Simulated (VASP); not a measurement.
A run of VASP 6.6.1 is set up as follows.

INCAR

```
ALGO = Normal ; EDIFF = 1E-6
ENCUT = 520 ; GGA = PE
GGA_COMPAT = F ; ISIF = 2
ISMEAR = -1 ; LASPH = T
LCHARG = F ; LMAXMIX = 6
LREAL = F ; LWAVE = F
NBANDS = 148 ; NELM = 200
PREC = Accurate ; SIGMA = 0.01
```

Contents of KPOINTS:

```
k-points
0
Gamma
  1 1 1
```

POSCAR

```
LaGa11O17
1.0
    0.0000000000      9.2496621800      0.0000000000
   -1.3977182400      0.0000000000      5.7085775500
    6.2279771500     -1.5416103600      0.0067278600
Ga O La
11 17 1
Direct
    0.1076073725      0.6843338075      0.6838165080
    0.2182472660      0.2933508893      0.3213729943
    0.2946360101      0.2299456293      0.8326702622
    0.0274366745      0.7821940614      0.1737581064
    0.5516281482      0.2989884901      0.3201354848
    0.6532310297      0.2257257540      0.8339208229
    0.3801170810      0.7797752060      0.1557739833
    0.7899429727      0.6781597678      0.6895114852
    0.8883711785      0.3136638747      0.3212064478
    0.9732876368      0.2002634035      0.8300471580
    0.6814274081      0.7877623444      0.1882416339
    0.1747491367      0.7338712681      0.0079834099
    0.1639965916      0.2630557687      1.0084991040
    0.2673162559      0.4315640195      0.6466275031
    0.0593917119      0.5691355211      0.3593661486
    0.0469457775      0.0974425332      0.3082670715
    0.2415682806      0.9297864801      0.6675870820
    0.4973854221      0.2250021787      0.9759041887
    0.6147992079      0.4276017373      0.6489093268
    0.3933429844      0.5343937918      0.3097944821
    0.3894960533      0.0866714270      0.3389145055
    0.6528727987      0.9286876589      0.6617716803
    0.8235522519      0.7385154247      0.0133103335
    0.8427581617      0.2797137649      1.0067428009
    0.9423281589      0.4209132226      0.6499523934
    0.7287962870      0.5653310900      0.3609641111
    0.7154522515      0.1070869733      0.2968363681
    0.9498611668      0.8877289445      0.7010458014
    0.4499525631      0.7429315281      0.6794142603
```

Potentials or basis: VASP PAW PBE potentials, release 64 (Ga_d, O, La).

The run is started by

```sh
$ cat potpaw_PBE.64/Ga_d/POTCAR potpaw_PBE.64/O/POTCAR potpaw_PBE.64/La/POTCAR > POTCAR
$ mpirun -np 1 vasp_gam > vasp.out
```

Problem. Estimate the largest force.

Solution. 0.057 eV/Å.

Problem. Predict the pressure.

Solution. 8.4 GPa.

Stress tensor (GPa, compression positive):
```
 6.70 -0.19 -0.91
-0.19  7.93 -0.07
-0.91 -0.07 10.46
```

Caveat: the k points lie up to 1.10 Å⁻¹ apart, too coarse for converged energies, forces and pressures.

Run time: the PBE single point behind this (29 atoms in its input) needed 2.2 min (wall time) on one MPI rank of Intel Xeon (Emerald Rapids). The host was shared with other jobs.
